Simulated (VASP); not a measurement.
# Ta (Fm-3m) in VASP: further runs

Runs on Ta. Level: PBE. Tasks: single point.

Everything below comes from runs of VASP 6.6.1. Logs are shortened: lines on timing, memory, paths and dates and some standing lists are left out, and cuts for length are marked.

### 1 The cell of the first run

Symmetry: Fm-3m, No. 225, cubic system. Conventional cell: a = 4.160 Å, b = 4.160 Å, c = 4.160 Å, α = 90.00°, β = 90.00°, γ = 90.00°. Ta (site symmetry m-3m) has 12 Ta at 2.94 Å within 3.9 Å.

This isn't the form of Ta at room conditions, which is bcc.

### 2 Single point, PBE

INCAR reads:

```
SYSTEM = Ta
ALGO = Normal
EDIFF = 1E-6
ENCUT = 500
GGA = PE
GGA_COMPAT = .FALSE.
ISIF = 2
ISMEAR = 0
LASPH = .TRUE.
LCHARG = .FALSE.
LREAL = .FALSE.
LWAVE = .FALSE.
NBANDS = 12
NELM = 120
PREC = Accurate
SIGMA = 0.1
```

KPOINTS reads:

```
k-points
0
G
  8 8 8
  0 0 0
```

POSCAR reads:

```
Ta
1.0
    0.0000000000      2.0800838231      2.0800838231
    2.0800838231      0.0000000000      2.0800838231
    2.0800838231      2.0800838231      0.0000000000
Ta
1
Direct
    0.0000000000      0.0000000000      0.0000000000
```

Potentials or basis: VASP PAW PBE potentials, release 64 (Ta_pv).

The run is started by

```
$ cat potpaw_PBE.64/Ta_pv/POTCAR > POTCAR
$ mpirun -np 1 vasp_std > vasp.out
```

OUTCAR:

```text
SYSTEM = Ta
   EDIFF = 1E-6
   ENCUT = 500
   GGA = PE
   ISIF = 2
   ISMEAR = 0
   LASPH = .TRUE.
   LREAL = .FALSE.
   NELM = 120
   PREC = Accurate

 ion  position               nearest neighbor table
   1  0.000  0.000  0.000-

  LATTYP: Found a face centered cubic cell.
 ALAT       =     4.1601676462

  Lattice vectors:

 A1 = (   0.0000000000,   2.0800838231,   2.0800838231)
 A2 = (   2.0800838231,   0.0000000000,   2.0800838231)
 A3 = (   2.0800838231,   2.0800838231,   0.0000000000)

Analysis of symmetry for initial positions (statically):
=====================================================================
 Subroutine PRICEL returns:
 Original cell was already a primitive cell.

 Routine SETGRP: Setting up the symmetry group for a
 face centered cubic supercell.

 Subroutine GETGRP returns: Found 48 space group operations
 (whereof 48 operations were pure point group operations)
 out of a pool of 48 trial point group operations.

The static configuration has the point symmetry O_h .

Analysis of symmetry for dynamics (positions and initial velocities):
=====================================================================
 Subroutine PRICEL returns:
 Original cell was already a primitive cell.

 Routine SETGRP: Setting up the symmetry group for a
 face centered cubic supercell.

 Subroutine GETGRP returns: Found 48 space group operations
 (whereof 48 operations were pure point group operations)
 out of a pool of 48 trial point group operations.

The dynamic configuration has the point symmetry O_h .

 Subroutine INISYM returns: Found 48 space group operations
 (whereof 48 operations are pure point group operations),
 and found     1 'primitive' translations

----------------------------------------------------------------------------------------

                                     Primitive cell

  volume of cell :      18.0000

  direct lattice vectors                    reciprocal lattice vectors
     0.000000000  2.080083823  2.080083823    -0.240374928  0.240374928  0.240374928
     2.080083823  0.000000000  2.080083823     0.240374928 -0.240374928  0.240374928
     2.080083823  2.080083823  0.000000000     0.240374928  0.240374928 -0.240374928

  length of vectors
     2.941682754  2.941682754  2.941682754     0.416341589  0.416341589  0.416341589

  position of ions in fractional coordinates (direct lattice)
     0.000000000  0.000000000  0.000000000

  ion indices of the primitive-cell ions
   primitive index   ion index
                 1           1

----------------------------------------------------------------------------------------

 KPOINTS: k-points

Automatic generation of k-mesh.
 Grid dimensions read from file:
 generate k-points for:    8    8    8

 Generating k-lattice:

  Cartesian coordinates                     Fractional coordinates (reciprocal lattice)
    -0.030046866  0.030046866  0.030046866     0.125000000  0.000000000  0.000000000
     0.030046866 -0.030046866  0.030046866     0.000000000  0.125000000  0.000000000
     0.030046866  0.030046866 -0.030046866     0.000000000  0.000000000  0.125000000

  Length of vectors
     0.052042699  0.052042699  0.052042699

  Shift w.r.t. Gamma in fractional coordinates (k-lattice)
     0.000000000  0.000000000  0.000000000

 Subroutine IBZKPT returns following result:
 ===========================================

 Found     29 irreducible k-points:

 Following reciprocal coordinates:
            Coordinates               Weight
  0.000000  0.000000  0.000000      1.000000
  0.125000  0.000000  0.000000      8.000000
  0.250000  0.000000  0.000000      8.000000
  0.375000  0.000000  0.000000      8.000000
  0.500000  0.000000  0.000000      4.000000
  0.125000  0.125000  0.000000      6.000000
[... 16 lines left out ...]
  0.500000  0.250000  0.125000     48.000000
 -0.375000  0.250000  0.125000     24.000000
 [... further k-points ...]
   k-points           NKPTS =     29   k-points in BZ     NKDIM =     29   number of bands    NBANDS=     12
   number of dos      NEDOS =    301   number of ions     NIONS =      1
   total plane-waves  NPLWV =  13824
   dimension x,y,z NGX =    24 NGY =   24 NGZ =   24
   dimension x,y,z NGXF=    48 NGYF=   48 NGZF=   48
   ions per type =               1
   NGX,Y,Z   is equivalent  to a cutoff of  13.56, 13.56, 13.56 a.u.
   NGXF,Y,Z  is equivalent  to a cutoff of  27.13, 27.13, 27.13 a.u.
 SYSTEM =  Ta
   PREC   = accura    normal or accurate (medium, high low for compatibility)
   ISTART =      0    job   : 0-new  1-cont  2-samecut
   ICHARG =      2    charge: 1-file 2-atom 10-const
   ISPIN  =      1    spin polarized calculation?
   LNONCOLLINEAR =      F non collinear calculations
   LSORBIT =      F    spin-orbit coupling
   LASPH  =      T    aspherical Exc in radial PAW
   ENCUT  =  500.0 eV  36.75 Ry    6.06 a.u.   5.36  5.36  5.36*2*pi/ulx,y,z
   NELM   =    120;   NELMIN=  2; NELMDL= -5     # of ELM steps
   EDIFF  = 0.1E-05   stopping-criterion for ELM
   LREAL  =      F    real-space projection
   EDIFFG = 0.1E-04   stopping-criterion for IOM
   NSW    =      0    number of steps for IOM
   IBRION =     -1    ionic relax: 0-MD 1-quasi-New 2-CG
   NFREE  =      0    steps in history (QN), initial steepest desc. (CG)
   ISIF   =      2    stress and relaxation
   ISYM   =      2    0-nonsym 1-usesym 2-fastsym
   POTIM  = 0.5000    time-step for ionic-motion
   TEBEG  =    0.0;   TEEND  =   0.0 temperature during run
   PSTRESS=    0.0 pullay stress
   NELECT =      11.0000    total number of electrons
   NUPDOWN=      -1.0000    fix difference up-down
   EMIN   =  10.00;   EMAX   =-10.00  energy-range for DOS
   EFERMI =   0.00;   METHOD = LEGACY
   ISMEAR =     0;   SIGMA  =   0.10  broadening in eV -4-tet -1-fermi 0-gaus
   EFERMI_NEDOS =   21; number of points for ismear=-14 and -15
   IALGO  =     38    algorithm
   IMIX   =      4    mixing-type and parameters
     AMIX     =   0.40;   BMIX     =  1.00
     AMIX_MAG =   1.60;   BMIX_MAG =  1.00
  volume/ion in A,a.u.               =      18.00       121.47
  Fermi-wavevector in a.u.,A,eV,Ry     =   1.389254  2.625309 26.259595  1.930026
  Thomas-Fermi vector in A             =   2.513302
   LORBIT       =      0    0 simple, 1 ext, 2 COOP (PROOUT), +10 PAW based schemes
   GGA     = PE    functional components
   LHFCALC =     F    Hartree Fock is set to
   AEXX    =    0.0000 exact exchange contribution
   IVDW    =     0    specifies the selected vdW correction
   LEPSILON=     F    determine dielectric tensor
   LRPA    =     F    only Hartree local field effects (RPA)
 non-spin polarized calculation
 Gauss-broadening in eV      SIGMA  =   0.10
  energy-cutoff  :      500.00
  volume of cell :       18.00
 maximum number of plane-waves:       469
 NGX is ok and might be reduce to    24

 number of electron      11.0000001 magnetization

 Free energy of the ion-electron system (eV)
  ---------------------------------------------------
  ext. energy  EPLUGINS =         0.00000000
  ---------------------------------------------------
  free energy    TOTEN  =       -11.53264045 eV

  energy without entropy =      -11.52162429  energy(sigma->0) =      -11.52713237

 E-fermi :   5.8458     XC(G=0): -12.6266

 val. band max:        5.8079223218   @ k =   0.3750   0.2500   0.1250
 cond. band min:       5.8763719908   @ k =   0.3750   0.1250   0.0000
 fundamental gap:      0.0684496690
 Fermi energy:         5.8457965618

 k-point     1 :       0.0000    0.0000    0.0000
  band No.  band energies     occupation
      1     -27.6069      2.00000
      2     -27.6069      2.00000
      3     -27.6069      2.00000
      4      -2.4288      2.00000
      5       6.3054      0.00000
      6       6.3054      0.00000
      7       6.3054      0.00000
      8       9.4769      0.00000
      9       9.4769      0.00000
     10      18.4700      0.00000
     11      20.1249      0.00000
     12      23.5243      0.00000

 k-point     2 :       0.1250    0.0000    0.0000
  band No.  band energies     occupation
      1     -27.7904      2.00000
      2     -27.6299      2.00000
      3     -27.6299      2.00000
      4      -1.7895      2.00000
      5       5.8005      1.47861
      6       6.5806      0.00000
      7       6.5806      0.00000
      8       9.2309      0.00000
      9       9.2309      0.00000
     10      19.6906      0.00000
     11      20.1235      0.00000
     12      21.4110      0.00000

 k-point     3 :       0.2500    0.0000    0.0000
  band No.  band energies     occupation
      1     -28.2144      2.00000
      2     -27.6850      2.00000
      3     -27.6850      2.00000
      4      -0.2633      2.00000
      5       5.1370      2.00000
      6       6.7274      0.00000
      7       6.7274      0.00000
      8       9.5187      0.00000
      9       9.5187      0.00000
     10      18.5828      0.00000
     11      20.1256      0.00000
     12      22.5627      0.00000
[... 286 lines left out ...]
 k-point    23 :       0.5000    0.2500    0.1250
  band No.  band energies     occupation
      1     -28.5259      2.00000
      2     -28.0330      2.00000
      3     -27.8243      2.00000
      4       2.3393      2.00000
      5       4.3135      2.00000
      6       5.0190      2.00000
      7       7.8111      0.00000
      8      10.3268      0.00000
      9      13.2049      0.00000
     10      17.5920      0.00000
     11      20.1304      0.00000
     12      21.7924      0.00000

 k-point    24 :      -0.3750    0.2500    0.1250
  band No.  band energies     occupation
      1     -28.6163      2.00000
      2     -28.0737      2.00000
      3     -27.8603      2.00000
      4       2.6447      2.00000
      5       4.1160      2.00000
      6       5.6747      1.98447
      7       7.4977      0.00000
      8      11.3690      0.00000
      9      14.2031      0.00000
     10      15.3541      0.00000
     11      20.1284      0.00000
     12      21.3376      0.00000

 [... further k-points ...]

------------------------ aborting loop because EDIFF is reached ----------------------------------------

  FORCE on cell =-STRESS in cart. coord.  units (eV):
  Direction    XX          YY          ZZ          XY          YZ          ZX
  --------------------------------------------------------------------------------------
  -------------------------------------------------------------------------------------
  Total        1.2180840      1.2180840      1.2180840      0.0000000      0.0000000      0.0000000
  in kB      108.4214762    108.4214762    108.4214762      0.0000000      0.0000000      0.0000000
  external PRESSURE =     108.4214762 kB  Pullay stress =       0.0000000 kB

 VOLUME and BASIS-vectors are now :
 -----------------------------------------------------------------------------
  energy-cutoff  :      500.00
  volume of cell :       18.00
      direct lattice vectors                 reciprocal lattice vectors
     0.000000000  2.080083823  2.080083823    -0.240374928  0.240374928  0.240374928
     2.080083823  0.000000000  2.080083823     0.240374928 -0.240374928  0.240374928
     2.080083823  2.080083823  0.000000000     0.240374928  0.240374928 -0.240374928

 POSITION                                       TOTAL-FORCE (eV/Angst)
 -----------------------------------------------------------------------------------
      0.00000      0.00000      0.00000         0.000000     -0.000000     -0.000000
 -----------------------------------------------------------------------------------
    total drift:                               -0.000000      0.000000      0.000000

  FREE ENERGIE OF THE ION-ELECTRON SYSTEM (eV)
  ---------------------------------------------------
  free  energy   TOTEN  =       -11.5326404547 eV

  energy  without entropy=      -11.5216242888  energy(sigma->0) =      -11.52713237
```

It took 3.8 s on 1 thread of Intel Xeon 8481C, shared host; peak memory 0.14 GiB.

Results:

| Quantity | Value |
| --- | --- |
| Free energy | -11.5326 eV |
| Pressure | 10.8 GPa |
| Band gap on the k mesh | zero (an odd number of electrons rules out a gap without spin polarisation) |

Levels at points of the mesh, in eV from the Fermi level:
```
           k point  band 2  band 3  band 4  band 5  band 6  band 7  band 8  band 9
(0.00, 0.00, 0.00)  -33.45  -33.45   -8.27    0.46    0.46    0.46    3.63    3.63
(0.50, 0.00, 0.00)  -33.61  -33.61   -4.76    0.21    0.21    0.86    6.11    6.11
(0.50, 0.50, 0.00)  -33.87  -33.87   -4.60   -3.52    3.17    6.10    6.85    6.85
```

Caveat: the cell stands under pressure; spin-orbit coupling is left out, which moves the levels of the heavy elements.

### 3 Single point, PBE

This run uses another cell than the first one, of 18.83 Å³/atom.

INCAR reads:

```
PREC     = Accurate       # precision mode
ENCUT    = 500            # plane-wave cutoff, eV
EDIFF    = 1E-6           # SCF threshold, eV
ISMEAR   = 0              # smearing method
SIGMA    = 0.1            # smearing width, eV
LREAL    = F              # projectors in reciprocal space
LASPH    = T              # aspherical terms in the spheres
NELM     = 120            # most SCF steps
ALGO     = Normal         # electronic algorithm
ISIF     = 2              # what is computed and relaxed
LWAVE    = F              # write WAVECAR
LCHARG   = F              # write CHGCAR
GGA      = PE             # functional
NBANDS   = 12             # bands
GGA_COMPAT= F
```

KPOINTS reads:

```
Automatic mesh
0
Gamma
  18 18 18
```

POSCAR reads:

```
Ta
1.0
    0.0000000000      2.1115413164      2.1115413164
    2.1115413164      0.0000000000      2.1115413164
    2.1115413164      2.1115413164      0.0000000000
Ta
1
Direct
    0.0000000000      0.0000000000      0.0000000000
```

Potentials or basis: VASP PAW PBE potentials, release 64 (Ta_pv).

The run is started by

```
$ cat potpaw_PBE.64/Ta_pv/POTCAR > POTCAR
$ mpirun -np 1 vasp_std > vasp.out
```

OUTCAR:

```text
PREC = Accurate
   ENCUT = 500
   EDIFF = 1E-6
   ISMEAR = 0
   LREAL = F
   LASPH = T
   NELM = 120
   ISIF = 2
   GGA = PE

 ion  position               nearest neighbor table
   1  0.000  0.000  0.000-

  LATTYP: Found a face centered cubic cell.
 ALAT       =     4.2230826328

  Lattice vectors:

 A1 = (   0.0000000000,   2.1115413164,   2.1115413164)
 A2 = (   2.1115413164,   0.0000000000,   2.1115413164)
 A3 = (   2.1115413164,   2.1115413164,   0.0000000000)

Analysis of symmetry for initial positions (statically):
=====================================================================
 Subroutine PRICEL returns:
 Original cell was already a primitive cell.

 Routine SETGRP: Setting up the symmetry group for a
 face centered cubic supercell.

 Subroutine GETGRP returns: Found 48 space group operations
 (whereof 48 operations were pure point group operations)
 out of a pool of 48 trial point group operations.

The static configuration has the point symmetry O_h .

Analysis of symmetry for dynamics (positions and initial velocities):
[... 165 lines left out ...]
 k-point     1 :       0.0000    0.0000    0.0000
  band No.  band energies     occupation
      1     -28.1382      2.00000
      2     -28.1382      2.00000
      3     -28.1382      2.00000
      4      -2.6149      2.00000
      5       5.9488      0.00000
      6       5.9488      0.00000
      7       5.9488      0.00000
      8       8.9346      0.00000
      9       8.9346      0.00000
     10      17.9554      0.00000
     11      19.6235      0.00000
     12      22.7995      0.00000
[... 331 lines left out ...]
 k-point    24 :      -0.2222    0.0556    0.0000
  band No.  band energies     occupation
      1     -28.6323      2.00000
      2     -28.2356      2.00000
      3     -28.1912      2.00000
      4      -0.5504      2.00000
      5       4.7579      2.00000
      6       6.3085      0.00000
      7       6.4716      0.00000
      8       8.4405      0.00000
      9       9.4138      0.00000
     10      18.3494      0.00000
     11      19.6254      0.00000
     12      21.6922      0.00000

 [... further k-points ...]

------------------------ aborting loop because EDIFF is reached ----------------------------------------

  FORCE on cell =-STRESS in cart. coord.  units (eV):
  Direction    XX          YY          ZZ          XY          YZ          ZX
  --------------------------------------------------------------------------------------
  -------------------------------------------------------------------------------------
  Total        0.0007452      0.0007452      0.0007452      0.0000000     -0.0000000      0.0000000
  in kB        0.0634103      0.0634103      0.0634103      0.0000000     -0.0000000      0.0000000
  external PRESSURE =       0.0634103 kB  Pullay stress =       0.0000000 kB

 VOLUME and BASIS-vectors are now :
 -----------------------------------------------------------------------------
  energy-cutoff  :      500.00
  volume of cell :       18.83
      direct lattice vectors                 reciprocal lattice vectors
     0.000000000  2.111541316  2.111541316    -0.236793851  0.236793851  0.236793851
     2.111541316  0.000000000  2.111541316     0.236793851 -0.236793851  0.236793851
     2.111541316  2.111541316  0.000000000     0.236793851  0.236793851 -0.236793851

 POSITION                                       TOTAL-FORCE (eV/Angst)
 -----------------------------------------------------------------------------------
      0.00000      0.00000      0.00000        -0.000000      0.000000      0.000000
 -----------------------------------------------------------------------------------
    total drift:                               -0.000000      0.000000     -0.000000

  FREE ENERGIE OF THE ION-ELECTRON SYSTEM (eV)
  ---------------------------------------------------
  free  energy   TOTEN  =       -11.5755787568 eV

  energy  without entropy=      -11.5689117134  energy(sigma->0) =      -11.57224524
```

OSZICAR:

```text
N       E                     dE             d eps       ncg     rms          rms(c)
DAV:   1     0.589825402219E+02    0.58983E+02   -0.59264E+03  4708   0.840E+02
DAV:   2    -0.110461713363E+02   -0.70029E+02   -0.68287E+02  5240   0.238E+02
DAV:   3    -0.120819439154E+02   -0.10358E+01   -0.10258E+01  5684   0.272E+01
DAV:   4    -0.120849592898E+02   -0.30154E-02   -0.30150E-02  5196   0.165E+00
DAV:   5    -0.120849711458E+02   -0.11856E-04   -0.11856E-04  5732   0.952E-02    0.123E+01
DAV:   6    -0.116959581078E+02    0.38901E+00   -0.30854E-01  5496   0.606E+00    0.588E+00
DAV:   7    -0.115762540063E+02    0.11970E+00   -0.34288E-01  5464   0.553E+00    0.373E-01
DAV:   8    -0.115756614707E+02    0.59254E-03   -0.14995E-02  5236   0.872E-01    0.186E-01
DAV:   9    -0.115755849150E+02    0.76556E-04   -0.22403E-04  5448   0.152E-01    0.257E-02
DAV:  10    -0.115755791555E+02    0.57595E-05   -0.95264E-06  5292   0.303E-02    0.843E-03
DAV:  11    -0.115755787568E+02    0.39871E-06   -0.89348E-07  3136   0.985E-03
   1 F= -.11575579E+02 E0= -.11572245E+02  d E =-.666704E-02
```

stdout:

```text
POSCAR found type information on POSCAR Ta
 POSCAR found :  1 types and       1 ions
 scaLAPACK will be used
 LDA part: xc-table for (Slater+PW92), standard interpolation
 POSCAR, INCAR and KPOINTS ok, starting setup
 FFT: planning ... GRIDC
 FFT: planning ... GRID_SOFT
 FFT: planning ... GRID
 WAVECAR not read
 entering main loop
```

Wall time 26 s (1 thread of Intel Xeon 8481C, shared host); peak memory 0.17 GiB.

What came out:

```yaml
Free_energy: -11.5756 eV
Pressure: 0.0 GPa
Band_gap_on_the_k_mesh: zero (an odd number of electrons rules out a gap without spin polarisation)
```

Levels at points of the mesh, in eV from the Fermi level:
| k point | band 1 | band 2 | band 3 | band 4 | band 5 | band 6 | band 7 | band 8 | band 9 | band 10 |
| --- | --- | --- | --- | --- | --- | --- | --- | --- | --- | --- |
| (0.00, 0.00, 0.00) | -33.64 | -33.64 | -33.64 | -8.12 | 0.44 | 0.44 | 0.44 | 3.43 | 3.43 | 12.45 |
| (0.50, 0.00, 0.00) | -34.65 | -33.78 | -33.78 | -4.61 | 0.22 | 0.22 | 0.66 | 5.75 | 5.75 | 9.96 |
| (0.50, 0.50, 0.00) | -34.58 | -34.00 | -34.00 | -4.38 | -3.33 | 2.87 | 5.74 | 6.44 | 6.44 | 11.03 |

Caveat: spin-orbit coupling is left out, which moves the levels of the heavy elements.

The gap in the log of VASP goes by the Fermi energy; the results here count the filled bands.